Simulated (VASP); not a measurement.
# TaN: single point with LDA+U

TaN:

```
Ta N
1.0
     5.19600    0.00000    0.00000
    -2.59800    4.49987    0.00000
     0.00000    0.00000    2.91100
Ta N
3 3
Direct
  0.33333 0.66667 0.50000
  0.66667 0.33333 0.50000
  0.00000 0.00000 0.00000
  0.39285 0.00000 0.00000
  0.60715 0.60715 0.00000
  0.00000 0.39285 0.00000
```

| Quantity | Value |
| --- | --- |
| Program | VASP 6.6.1 |
| Task | single point |
| Functional | LDA |
| Potentials or basis | VASP PAW LDA potentials, release 64 (Ta_pv, N) |
| Cutoff | 600 eV |
| k mesh | 4 × 4 × 6 |
| Occupations | gaussian, width 0.05 eV |
| Spin | collinear spin |
| Starting moments | [0.5, 0.5, 0.5, 0.0, 0.0, 0.0] μB |
| Fixed moment | 1.5 μB |
| Hubbard terms | Ta d U = 2.0 eV |

```json
{
 "Pressure": "1.4 GPa",
 "Largest force": "0.067 eV/Å",
 "Net moment": "1.50 μB per cell",
 "Site moments": "Ta +0.29, +0.38 (each value once); N +0.03 μB",
 "Valence electrons inside the program's atomic spheres": "Ta 8.93, 8.96 (each value once); N 3.77"
}
```

Forces on the atoms (eV/Å):
```
Ta   0.000  0.000  0.000
Ta   0.000  0.000  0.000
Ta   0.000  0.000  0.000
N    0.067  0.000  0.000
N   -0.034 -0.058  0.000
N   -0.034  0.058  0.000
```

Stress tensor (GPa, compression positive):
```
0.63 0.00 0.00
0.00 0.63 0.00
0.00 0.00 2.84
```

Eigenvalues of the final occupation matrices:
```tsv
site	spin	trace	eigenvalues
site 1 d	1	1.35	0.23 0.23 0.28 0.28 0.33
site 1 d	2	1.06	0.20 0.20 0.21 0.21 0.24
site 2 d	1	1.35	0.23 0.23 0.28 0.28 0.33
site 2 d	2	1.06	0.20 0.20 0.21 0.21 0.24
site 3 d	1	1.39	0.26 0.26 0.27 0.27 0.35
site 3 d	2	1.04	0.15 0.15 0.22 0.22 0.31
```

Run time: 110 s on 1 thread of Intel Xeon 8481C (shared host), peak memory 0.22 GiB.

Caveat: spin-orbit coupling is left out, which moves the levels of the heavy elements; the total moment is fixed, so each spin has its own Fermi level and the state may be an excited one.
